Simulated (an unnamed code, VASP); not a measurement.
One calculation of WS2, two programs

```
CELL_PARAMETERS angstrom
3.15959 0.00000 0.00000
-1.57980 2.73629 0.00000
0.00000 0.00000 18.65188
ATOMIC_POSITIONS crystal
W 0.00000 0.00000 0.29895
S 0.33333 0.66667 0.38344
S 0.33333 0.66667 0.21446
```

Alike in both runs: task single point; functional PBE; dispersion D3(BJ); k mesh 9 × 9 × 1; occupations gaussian, width 0.05 eV; no spin polarisation.

```csv
,VASP,unnamed code
version,VASP 6.6.1,unnamed code
potentials or method,"VASP PAW PBE potentials, release 64 (W_sv, S), cutoff 400 eV","scalar-relativistic, plane waves, PAW"
valence electrons in the cell,26,26
```

|  | VASP | unnamed code | unnamed code less VASP |
| --- | --- | --- | --- |
| gap on the k mesh at the Fermi level (eV) | 1.92 | 1.92 | -0.003 |
| least direct gap on the mesh (eV) | 1.92 | 1.92 | -0.003 |

Spin-orbit coupling is off throughout.

Run times:

- unnamed code: 4.1 s of wall time on 1 thread of an Arm Neoverse V2, started by `dft run input.yaml --threads 1 --pin off --max-ram 3072MiB --backend cpu --events-out ev --progress --plain --runs-dir out`.

Each time is that of a single run on a shared host, so it is rough. A run may also have computed things that aren't shown. The unnamed code was a development build.
